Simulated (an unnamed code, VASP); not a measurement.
**Two plane-wave programs on Mn**

```
Mn
1.0
     2.48365    0.00000    0.00000
    -1.24182    2.15090    0.00000
     0.00000    0.00000    4.02620
Mn
2
Direct
  0.33333 0.66667 0.25000
  0.66667 0.33333 0.75000
```

Alike in both runs: task single point; functional PBE; k mesh 10 × 10 × 6; occupations fermi-dirac, width 0.05 eV; collinear spin; fixed moment 8 μB.

```csv
,VASP,unnamed code
version,VASP 6.6.1,unnamed code
potentials or method,"VASP PAW PBE potentials, release 64 (Mn_sv)",unnamed-code PAW
plane-wave cutoff (eV),680,420
valence electrons in the cell,30,30
```

The unnamed code gave:

```
net moment per atom (μB)                                      : 4.00
size of the moment on the site where the two differ most (μB) : 3.66
```

Q: Which values does VASP return?

A: net moment per atom (μB): 4.00; size of the moment on the site where the two differ most (μB): 3.54.

Site moments also hang on the region over which each program counts them.

How long it took:

- unnamed code: 1.9 s of wall time on 2 threads of an Arm Neoverse V2, started by `dft run input.yaml --threads 2 --pin off --max-ram 5632MiB --backend cpu --events-out ev --progress --plain --runs-dir out`.

Each run was timed once on a host shared with other jobs, which can slow it. A time includes anything else that the run computed. The unnamed code was a development build. These times show the scale of the cost.
